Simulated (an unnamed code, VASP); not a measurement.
One calculation of ZnCdO, two programs

```
Zn Cd O
1.0
     4.28608    0.00000    0.00000
    -2.14304    3.71185    0.00000
     0.00000    0.00000    3.15412
Zn Cd O
1 1 1
Direct
  0.00000 0.00000 0.50000
  0.33333 0.66667 0.50000
  0.66667 0.33333 0.00000
```

Alike in both runs: task relaxation of cell and atoms; functional PBE; k mesh 12 × 12 × 14; occupations gaussian, width 0.1 eV; no spin polarisation.

|  | VASP | unnamed code |
| --- | --- | --- |
| version | VASP 6.6.1 | unnamed code |
| potentials or method | VASP PAW PBE potentials, release 64 (Zn, Cd, O) | scalar-relativistic, plane waves, PAW |
| plane-wave cutoff (eV) | 600 | 420 |
| valence electrons in the cell | 30 | 38 |

The unnamed code gave:

```
gap on the k mesh at the Fermi level, each at its own relaxed structure (eV)  : none
relaxed volume (Å³/atom)                                                      : 16.60
relaxed length of the cell vector where the two differ most in proportion (Å) : 4.289
```

What did VASP give for the same quantities?

gap on the k mesh at the Fermi level, each at its own relaxed structure (eV): none; relaxed volume (Å³/atom): 16.67; relaxed length of the cell vector where the two differ most in proportion (Å): 4.300.

A gap of «none» marks a metal or a gap that the smearing closes. VASP's potentials hold 30 valence electrons a cell and the unnamed code's 38, so a difference there can come from the potentials and not from the codes.

How long it took:

|  | VASP | unnamed code |
| --- | --- | --- |
| wall time | not given | 80 s |
| run on | 1 core | 1 thread |
| processor | virtual AMD Turin | Intel Xeon at 2.7 GHz |
| launch command | `mpirun -np 1 vasp_std > vasp.out` | `dft run input.yaml --threads 1 --pin off --max-ram 2560MiB --backend cpu --events-out ev --progress --plain --runs-dir out` |

Each run was timed once on a host shared with other jobs, which can slow it. The unnamed code's time covers its whole relaxation, of 4 steps. The unnamed code was a development build.
